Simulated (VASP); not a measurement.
Here is a VASP 6.6.1 calculation.

Contents of POSCAR:

```
AlGa15As15
1.0
   -5.6649742000      5.6649742000     -5.6649742000
    5.6649742000      5.6649742000      5.6649742000
    5.6649742000     -5.6649742000     -5.6649742000
Ga Al As
15 1 15
Direct
    0.0046386100      0.0033894500      0.0235251600
    0.0051553900      0.2219794900      0.7427780000
    0.0075264400      0.5429109000      0.5003987800
   -0.0199632600      0.7605046700      0.2572398200
    0.2230848600      0.0036548200      0.7429813000
    0.2500629700      0.5044249300      0.2360574600
    0.2556835600      0.7544869600      0.0003014200
    0.5442810700      0.0064849600      0.5005108700
    0.5056197900      0.2490297800      0.2360128000
    0.4815270700      0.4802755100     -0.0226564700
    0.5142651100      0.7686713600      0.7644433300
    0.7613795400     -0.0211723400      0.2570447100
    0.7557919700      0.2544746900      0.0002125900
    0.7697461000      0.5130433200      0.7644394400
    0.7379778900      0.7368271800      0.5005894100
    0.2873294900      0.2861160000      0.5005282600
   -0.0216125000     -0.0227194500      0.7635653300
    0.0060822100      0.5125563300      0.2473193300
    0.0173847800      0.7623159300      0.0240465700
    0.0773234700      0.0763057600      0.5002907900
    0.2623703600      0.2612069100      0.2417446900
    0.2398540000      0.4925129900     -0.0234391400
    0.2591417600      0.7657357100      0.7533754500
    0.5135905400      0.0049788700      0.2473379900
    0.4937216300      0.2385337800     -0.0235906600
    0.5210908300      0.5199572000      0.7591742800
    0.4919018600      0.7496840700      0.5002560400
    0.7635690600      0.0162047100      0.0240015100
    0.7672192700      0.2580541700      0.7533877600
    0.7508202200      0.4907690800      0.5002846600
    0.7151609400      0.7140323600      0.2373948400
```

Contents of INCAR.step1:

```
SYSTEM = AlGa15As15
PREC = Accurate ; ENCUT = 400
EDIFF = 1E-5 ; ISMEAR = -1
SIGMA = 0.01 ; LREAL = Auto
LASPH = .TRUE. ; NELM = 120
ALGO = Normal ; ISIF = 2
LWAVE = .TRUE. ; LCHARG = .FALSE.
NBANDS = 158 ; GGA = PE
NELECT = 270.0 ; GGA_COMPAT = .FALSE.
```

Contents of INCAR.step2:

```
SYSTEM = AlGa15As15
PREC = Accurate ; ENCUT = 400
EDIFF = 1E-6 ; ISMEAR = -1
SIGMA = 0.01 ; LREAL = Auto
LASPH = .TRUE. ; NELM = 120
ALGO = Normal ; ISIF = 2
LWAVE = .FALSE. ; LCHARG = .FALSE.
GGA = PE ; LHFCALC = .TRUE.
HFSCREEN = 0.2079 ; PRECFOCK = Fast
NBANDS = 158 ; ISTART = 1
NELECT = 270.0 ; GGA_COMPAT = .FALSE.
```

KPOINTS

```
Automatic mesh
0
Gamma
  1 1 1
  0.25 0.25 0.25
```

Potentials or basis: VASP PAW PBE potentials, release 64 (Ga_d, Al, As).

The run is started by

```console
$ cat potpaw_PBE.64/Ga_d/POTCAR potpaw_PBE.64/Al/POTCAR potpaw_PBE.64/As/POTCAR > POTCAR
$ cp INCAR.step1 INCAR
$ mpirun -np 1 vasp_std > vasp.out
$ cp INCAR.step2 INCAR
$ mpirun -np 1 vasp_std > vasp.out
```

Q: What does it give for the largest force?

A: 0.223 eV/Å.

Forces in eV/Å, atoms in the order of the input:
```
Ga  -0.041  0.013  0.041
Ga   0.087 -0.121 -0.162
Ga   0.134  0.117  0.135
Ga  -0.088 -0.118  0.158
Ga   0.162 -0.118 -0.087
Ga   0.017  0.003 -0.010
Ga   0.002 -0.016  0.000
Ga  -0.136  0.115 -0.133
Ga   0.006  0.001 -0.018
Ga   0.039  0.012 -0.039
Ga  -0.010  0.002  0.015
Ga  -0.159 -0.116  0.082
Ga   0.001 -0.016  0.000
Ga  -0.017  0.004  0.006
Ga  -0.001  0.000  0.001
Al  -0.001  0.002  0.004
As  -0.028  0.126  0.025
As   0.041 -0.052 -0.064
As   0.021 -0.010  0.050
As   0.002  0.163  0.002
As   0.005 -0.033 -0.011
As  -0.028 -0.012 -0.049
As  -0.062 -0.050  0.041
As   0.064 -0.042 -0.041
As   0.053 -0.012  0.024
As  -0.011 -0.035  0.010
As  -0.019  0.053 -0.024
As  -0.048 -0.008 -0.021
As  -0.039 -0.044  0.070
As   0.027  0.060  0.023
As   0.027  0.131 -0.027
```

Caveat: the k points lie up to 0.78 Å⁻¹ apart; the cell carries a net charge on a neutralising background, which shifts energy and pressure; the PAW data sets were made with another functional, which shifts forces and pressure a little.

The HSE06 single point behind this (31 atoms in its input) took 53 min (wall time) on one MPI rank of Intel Xeon 8259CL. The host was shared, so the time is rough.
